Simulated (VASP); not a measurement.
# Ta4GeIr (F-43m) in VASP: a series of runs

Ta4GeIr is run at these levels: PBE; tasks: single point.

All numbers are computed with VASP 6.6.1; they aren't measurements. Logs are shortened: lines on timing, memory, paths and dates and some standing lists are left out, and cuts for length are marked.

## 1. The cell of the first run

Symmetry: F-43m, No. 216, cubic system. Conventional cell: a = 7.594 Å, b = 7.594 Å, c = 7.594 Å, α = 90.00°, β = 90.00°, γ = 90.00°. Ta (site symmetry 3m) has 6 Ta at 2.67 to 2.70 Å and 3 Ge at 3.15 Å and 3 Ir at 3.15 Å within 3.5 Å. Within 4.1 Å of Ge (site symmetry -43m) lie 12 Ta at 3.15 Å and 4 Ir at 3.29 Å. Within 4.1 Å of Ir (site symmetry -43m) lie 12 Ta at 3.15 Å and 4 Ge at 3.29 Å.

## 2. Single point, PBE

The input, INCAR:

```
PREC = Accurate
ENCUT = 500
EDIFF = 1E-6
ISMEAR = -1
SIGMA = 0.1
LREAL = F
LASPH = T
NELM = 120
ALGO = Normal
ISIF = 2
LWAVE = F
LCHARG = F
GGA = PE
NBANDS = 42
GGA_COMPAT = F
```

The input, KPOINTS:

```
Automatic mesh
0
Gamma
  8 8 8
```

The input, POSCAR:

```
Ta4GeIr
1.0
    0.0000000000      3.7969831002      3.7969831002
    3.7969831002      0.0000000000      3.7969831002
    3.7969831002      3.7969831002      0.0000000000
Ta Ge Ir
4 1 1
Direct
    0.1273470017      0.6242176661      0.6242176661
    0.6242176661      0.6242176661      0.1273470017
    0.6242176661      0.6242176661      0.6242176661
    0.6242176661      0.1273470017      0.6242176661
    0.2500000000      0.2500000000      0.2500000000
    0.0000000000      0.0000000000      0.0000000000
```

Potentials or basis: VASP PAW PBE potentials, release 64 (Ta_pv, Ge_d, Ir).

On the command line:

```bash
$ cat potpaw_PBE.64/Ta_pv/POTCAR potpaw_PBE.64/Ge_d/POTCAR potpaw_PBE.64/Ir/POTCAR > POTCAR
$ mpirun -np 1 vasp_std > vasp.out
```

OUTCAR:

```text
PREC = Accurate
   ENCUT = 500
   EDIFF = 1E-6
   ISMEAR = -1
   LREAL = F
   LASPH = T
   NELM = 120
   ISIF = 2
   GGA = PE

 ion  position               nearest neighbor table
   1  0.127  0.624  0.624-   2 2.67   3 2.67   4 2.67   4 2.70   2 2.70   3 2.70   5 3.15   5 3.15
                             5 3.15   6 3.15   6 3.15   6 3.15
   2  0.624  0.624  0.127-   1 2.67   3 2.67   4 2.67   4 2.70   1 2.70   3 2.70   5 3.15   5 3.15
                             5 3.15   6 3.15   6 3.15   6 3.15
   3  0.624  0.624  0.624-   1 2.67   2 2.67   4 2.67   1 2.70   4 2.70   2 2.70   5 3.15   5 3.15
                             5 3.15   6 3.15   6 3.15   6 3.15
   4  0.624  0.127  0.624-   1 2.67   2 2.67   3 2.67   1 2.70   2 2.70   3 2.70   5 3.15   5 3.15
                             5 3.15   6 3.15   6 3.15   6 3.15
   5  0.250  0.250  0.250-   1 3.15   4 3.15   1 3.15   2 3.15   2 3.15   4 3.15   3 3.15   3 3.15
                             3 3.15   1 3.15   2 3.15   4 3.15
   6  0.000  0.000  0.000-   1 3.15   2 3.15   4 3.15   3 3.15   3 3.15   3 3.15   1 3.15   4 3.15
                             4 3.15   2 3.15   1 3.15   2 3.15

  LATTYP: Found a face centered cubic cell.
 ALAT       =     7.5939662004

  Lattice vectors:

 A1 = (   0.0000000000,   3.7969831002,   3.7969831002)
 A2 = (   3.7969831002,   0.0000000000,   3.7969831002)
 A3 = (   3.7969831002,   3.7969831002,   0.0000000000)

Analysis of symmetry for initial positions (statically):
=====================================================================
 Subroutine PRICEL returns:
 Original cell was already a primitive cell.

 Routine SETGRP: Setting up the symmetry group for a
 face centered cubic supercell.

 Subroutine GETGRP returns: Found 24 space group operations
 (whereof 24 operations were pure point group operations)
 out of a pool of 48 trial point group operations.

The static configuration has the point symmetry T_d .

Analysis of symmetry for dynamics (positions and initial velocities):
=====================================================================
 Subroutine PRICEL returns:
 Original cell was already a primitive cell.

 Routine SETGRP: Setting up the symmetry group for a
 face centered cubic supercell.

 Subroutine GETGRP returns: Found 24 space group operations
 (whereof 24 operations were pure point group operations)
 out of a pool of 48 trial point group operations.

The dynamic configuration has the point symmetry T_d .

 Subroutine INISYM returns: Found 24 space group operations
 (whereof 24 operations are pure point group operations),
 and found     1 'primitive' translations

----------------------------------------------------------------------------------------

                                     Primitive cell

  volume of cell :     109.4828

  direct lattice vectors                    reciprocal lattice vectors
     0.000000000  3.796983100  3.796983100    -0.131683494  0.131683494  0.131683494
     3.796983100  0.000000000  3.796983100     0.131683494 -0.131683494  0.131683494
     3.796983100  3.796983100  0.000000000     0.131683494  0.131683494 -0.131683494

  length of vectors
     5.369744996  5.369744996  5.369744996     0.228082502  0.228082502  0.228082502

  position of ions in fractional coordinates (direct lattice)
     0.127347002  0.624217666  0.624217666
     0.624217666  0.624217666  0.127347002
     0.624217666  0.624217666  0.624217666
     0.624217666  0.127347002  0.624217666
     0.250000000  0.250000000  0.250000000
     0.000000000  0.000000000  0.000000000

  ion indices of the primitive-cell ions
   primitive index   ion index
                 1           1
                 2           2
                 3           3
                 4           4
                 5           5
                 6           6

----------------------------------------------------------------------------------------

 KPOINTS: Automatic mesh

Automatic generation of k-mesh.
 Grid dimensions read from file:
 generate k-points for:    8    8    8

 Generating k-lattice:

  Cartesian coordinates                     Fractional coordinates (reciprocal lattice)
    -0.016460437  0.016460437  0.016460437     0.125000000  0.000000000  0.000000000
     0.016460437 -0.016460437  0.016460437     0.000000000  0.125000000  0.000000000
     0.016460437  0.016460437 -0.016460437     0.000000000  0.000000000  0.125000000

  Length of vectors
     0.028510313  0.028510313  0.028510313

  Shift w.r.t. Gamma in fractional coordinates (k-lattice)
     0.000000000  0.000000000  0.000000000

 Subroutine IBZKPT returns following result:
 ===========================================

 Found     29 irreducible k-points:

 Following reciprocal coordinates:
            Coordinates               Weight
  0.000000  0.000000  0.000000      1.000000
  0.125000  0.000000  0.000000      8.000000
  0.250000  0.000000  0.000000      8.000000
  0.375000  0.000000  0.000000      8.000000
  0.500000  0.000000  0.000000      4.000000
  0.125000  0.125000  0.000000      6.000000
[... 16 lines left out ...]
  0.500000  0.250000  0.125000     48.000000
 -0.375000  0.250000  0.125000     24.000000
 [... further k-points ...]
   k-points           NKPTS =     29   k-points in BZ     NKDIM =     29   number of bands    NBANDS=     42
   number of dos      NEDOS =    301   number of ions     NIONS =      6
   total plane-waves  NPLWV =  64000
   dimension x,y,z NGX =    40 NGY =   40 NGZ =   40
   dimension x,y,z NGXF=    80 NGYF=   80 NGZF=   80
   ions per type =               4   1   1
   NGX,Y,Z   is equivalent  to a cutoff of  12.38, 12.38, 12.38 a.u.
   NGXF,Y,Z  is equivalent  to a cutoff of  24.77, 24.77, 24.77 a.u.
 SYSTEM =  unknown system
   PREC   = accura    normal or accurate (medium, high low for compatibility)
   ISTART =      0    job   : 0-new  1-cont  2-samecut
   ICHARG =      2    charge: 1-file 2-atom 10-const
   ISPIN  =      1    spin polarized calculation?
   LNONCOLLINEAR =      F non collinear calculations
   LSORBIT =      F    spin-orbit coupling
   LASPH  =      T    aspherical Exc in radial PAW
   ENCUT  =  500.0 eV  36.75 Ry    6.06 a.u.   9.79  9.79  9.79*2*pi/ulx,y,z
   NELM   =    120;   NELMIN=  2; NELMDL= -5     # of ELM steps
   EDIFF  = 0.1E-05   stopping-criterion for ELM
   LREAL  =      F    real-space projection
   EDIFFG = 0.1E-04   stopping-criterion for IOM
   NSW    =      0    number of steps for IOM
   IBRION =     -1    ionic relax: 0-MD 1-quasi-New 2-CG
   NFREE  =      0    steps in history (QN), initial steepest desc. (CG)
   ISIF   =      2    stress and relaxation
   ISYM   =      2    0-nonsym 1-usesym 2-fastsym
   POTIM  = 0.5000    time-step for ionic-motion
   TEBEG  =    0.0;   TEEND  =   0.0 temperature during run
   PSTRESS=    0.0 pullay stress
   NELECT =      67.0000    total number of electrons
   NUPDOWN=      -1.0000    fix difference up-down
   EMIN   =  10.00;   EMAX   =-10.00  energy-range for DOS
   EFERMI =   0.00;   METHOD = LEGACY
   ISMEAR =    -1;   SIGMA  =   0.10  broadening in eV -4-tet -1-fermi 0-gaus
   EFERMI_NEDOS =   21; number of points for ismear=-14 and -15
   IALGO  =     38    algorithm
   IMIX   =      4    mixing-type and parameters
     AMIX     =   0.40;   BMIX     =  1.00
     AMIX_MAG =   1.60;   BMIX_MAG =  1.00
  volume/ion in A,a.u.               =      18.25       123.14
  Fermi-wavevector in a.u.,A,eV,Ry     =   1.389903  2.626535 26.284141  1.931830
  Thomas-Fermi vector in A             =   2.513889
   LORBIT       =      0    0 simple, 1 ext, 2 COOP (PROOUT), +10 PAW based schemes
   GGA     = PE    functional components
   LHFCALC =     F    Hartree Fock is set to
   AEXX    =    0.0000 exact exchange contribution
   IVDW    =     0    specifies the selected vdW correction
   LEPSILON=     F    determine dielectric tensor
   LRPA    =     F    only Hartree local field effects (RPA)
 non-spin polarized calculation
  energy-cutoff  :      500.00
  volume of cell :      109.48
 maximum number of plane-waves:      2797
   NGX = 19   NGY = 19   NGZ = 19

 number of electron      67.0000005 magnetization

 Free energy of the ion-electron system (eV)
  ---------------------------------------------------
  ext. energy  EPLUGINS =         0.00000000
  ---------------------------------------------------
  free energy    TOTEN  =       -58.18937745 eV

  energy without entropy =      -58.04817840  energy(sigma->0) =      -58.11877792

 E-fermi :   6.2235     XC(G=0): -12.2967

 val. band max:        6.2077361990   @ k =   0.5000   0.1250   0.0000
 cond. band min:       6.2414005613   @ k =  -0.2500   0.2500   0.0000
 fundamental gap:      0.0336643623
 Fermi energy:         6.2235095486

 k-point     1 :       0.0000    0.0000    0.0000
  band No.  band energies     occupation
      1     -29.3011      2.00000
      2     -28.4922      2.00000
      3     -28.4922      2.00000
      4     -28.4922      2.00000
      5     -28.2396      2.00000
      6     -28.2396      2.00000
[... 34 lines left out ...]
     41      10.0948      0.00000
     42      10.0994      0.00000

 k-point     2 :       0.1250    0.0000    0.0000
  band No.  band energies     occupation
      1     -29.2533      2.00000
      2     -28.4783      2.00000
      3     -28.4700      2.00000
      4     -28.4700      2.00000
      5     -28.2279      2.00000
      6     -28.2279      2.00000
[... 34 lines left out ...]
     41      10.0019      0.00000
     42      10.0024      0.00000

 k-point     3 :       0.2500    0.0000    0.0000
  band No.  band energies     occupation
      1     -29.1312      2.00000
      2     -28.4239      2.00000
      3     -28.4206      2.00000
      4     -28.4206      2.00000
      5     -28.1807      2.00000
      6     -28.1807      2.00000
[... 897 lines left out ...]
      4     -28.2723      2.00000
      5     -28.1210      2.00000
      6     -27.9676      2.00000
[... 34 lines left out ...]
     41       8.9606      0.00000
     42       9.6342      0.00000

 k-point    24 :      -0.3750    0.2500    0.1250
  band No.  band energies     occupation
      1     -28.8184      2.00000
      2     -28.3710      2.00000
      3     -28.2659      2.00000
      4     -28.1913      2.00000
      5     -28.1561      2.00000
      6     -27.9699      2.00000
[... 34 lines left out ...]
     41       8.9566      0.00000
     42       9.4275      0.00000

 [... further k-points ...]

------------------------ aborting loop because EDIFF is reached ----------------------------------------

  FORCE on cell =-STRESS in cart. coord.  units (eV):
  Direction    XX          YY          ZZ          XY          YZ          ZX
  --------------------------------------------------------------------------------------
  -------------------------------------------------------------------------------------
  Total        0.1454551      0.1454551      0.1454551     -0.0000000     -0.0000000      0.0000000
  in kB        2.1285971      2.1285971      2.1285971     -0.0000000     -0.0000000      0.0000000
  external PRESSURE =       2.1285971 kB  Pullay stress =       0.0000000 kB

 VOLUME and BASIS-vectors are now :
 -----------------------------------------------------------------------------
  energy-cutoff  :      500.00
  volume of cell :      109.48
      direct lattice vectors                 reciprocal lattice vectors
     0.000000000  3.796983100  3.796983100    -0.131683494  0.131683494  0.131683494
     3.796983100  0.000000000  3.796983100     0.131683494 -0.131683494  0.131683494
     3.796983100  3.796983100  0.000000000     0.131683494  0.131683494 -0.131683494

 POSITION                                       TOTAL-FORCE (eV/Angst)
 -----------------------------------------------------------------------------------
      4.74029      2.85368      2.85368         0.016055     -0.016055     -0.016055
      2.85368      2.85368      4.74029        -0.016055     -0.016055      0.016055
      4.74029      4.74029      4.74029         0.016055      0.016055      0.016055
      2.85368      4.74029      2.85368        -0.016055      0.016055     -0.016055
      1.89849      1.89849      1.89849        -0.000000     -0.000000     -0.000000
      0.00000      0.00000      0.00000        -0.000000     -0.000000     -0.000000
 -----------------------------------------------------------------------------------
    total drift:                                0.000000      0.000000     -0.000000

  FREE ENERGIE OF THE ION-ELECTRON SYSTEM (eV)
  ---------------------------------------------------
  free  energy   TOTEN  =       -58.1893774502 eV

  energy  without entropy=      -58.0481783973  energy(sigma->0) =      -58.11877792
```

Wall time 3.2 min (1 thread of Intel Xeon (Emerald Rapids), shared host); peak memory 0.31 GiB.

Results:

* Free energy: -58.1894 eV
* Pressure: 0.2 GPa
* Largest force: 0.028 eV/Å
* Band gap on the k mesh: zero (an odd number of electrons rules out a gap without spin polarisation)

Forces on the atoms (eV/Å):
```
Ta   0.016 -0.016 -0.016
Ta  -0.016 -0.016  0.016
Ta   0.016  0.016  0.016
Ta  -0.016  0.016 -0.016
Ge   0.000  0.000  0.000
Ir   0.000  0.000  0.000
```

Caveat: spin-orbit coupling is left out, which moves the levels of the heavy elements.

## 3. Single point, PBE, collinear spin

This run uses another cell than the first one, of 18.39 Å³/atom.

The input, INCAR:

```
SYSTEM = Ta4GeIr
PREC = Accurate
ENCUT = 500
EDIFF = 1E-6
ISMEAR = 0
SIGMA = 0.1
LREAL = .FALSE.
LASPH = .TRUE.
NELM = 200
ALGO = Normal
ISIF = 2
LWAVE = .FALSE.
LCHARG = .FALSE.
ISPIN = 2
MAGMOM = 0 0 0 0 0 1
LORBIT = 11
LMAXMIX = 4
GGA = PE
NBANDS = 46
GGA_COMPAT = .FALSE.
```

The input, KPOINTS:

```
Automatic mesh
0
G
  4 4 4
  0 0 0
```

The input, POSCAR:

```
Ta4GeIr
1.0
    0.0000000000      3.8069327400      3.8069327400
    3.8069327400      0.0000000000      3.8069327400
    3.8069327400      3.8069327400      0.0000000000
Ta Ge Ir
4 1 1
Direct
    0.1249259700      0.6250246800      0.6250246800
    0.6250246800      0.6250246800      0.1249259700
    0.6250246800      0.6250246800      0.6250246800
    0.6250246800      0.1249259700      0.6250246800
    0.2500000000      0.2500000000      0.2500000000
    0.0000000000      0.0000000000      0.0000000000
```

Potentials or basis: VASP PAW PBE potentials, release 64 (Ta_pv, Ge_d, Ir).

On the command line:

```bash
$ cat potpaw_PBE.64/Ta_pv/POTCAR potpaw_PBE.64/Ge_d/POTCAR potpaw_PBE.64/Ir/POTCAR > POTCAR
$ mpirun -np 1 vasp_std > vasp.out
```

Run time: 2.3 min. Hardware: 1 thread of Intel Xeon (Emerald Rapids), shared host; peak memory 0.31 GiB.

It converged, with:

| Quantity | Value |
| --- | --- |
| Free energy | -58.0713 eV |
| Pressure | -0.4 GPa |
| Largest force | 0.491 eV/Å |
| Net moment | 0.00 μB per cell |
| Valence electrons inside the program's atomic spheres | Ta 9.06; Ge 12.14; Ir 7.85 |

Forces on the atoms (eV/Å):
```
Ta  -0.284  0.284  0.284
Ta   0.284  0.284 -0.284
Ta  -0.284 -0.284 -0.284
Ta   0.284 -0.284  0.284
Ge   0.000  0.000  0.000
Ir   0.000  0.000  0.000
```

Levels at points of the mesh, in eV from the Fermi level:
Spin up:
| k point | band 29 | band 30 | band 31 | band 32 | band 33 | band 34 | band 35 | band 36 | band 37 | band 38 |
| --- | --- | --- | --- | --- | --- | --- | --- | --- | --- | --- |
| (0.00, 0.00, 0.00) | -1.52 | -1.52 | -1.52 | -1.48 | -1.48 | 1.37 | 1.37 | 1.37 | 3.50 | 3.50 |
| (0.50, 0.00, 0.00) | -1.65 | -1.65 | -0.87 | -0.87 | -0.77 | -0.11 | 0.82 | 0.82 | 1.33 | 1.33 |
| (0.50, 0.50, 0.00) | -1.23 | -1.23 | -1.02 | -0.86 | -0.23 | -0.10 | 0.29 | 0.29 | 0.43 | 1.79 |
Spin down:
```tsv
k point	band 31	band 32	band 33	band 34	band 35	band 36
(0.00, 0.00, 0.00)	-1.52	-1.48	-1.48	1.37	1.37	1.37
(0.50, 0.00, 0.00)	-0.87	-0.87	-0.77	-0.11	0.82	0.82
(0.50, 0.50, 0.00)	-1.02	-0.86	-0.23	-0.10	0.29	0.29
```

Caveat: spin-orbit coupling is left out, which moves the levels of the heavy elements.

The gap in the log of VASP goes by the Fermi energy; the results here count the filled bands.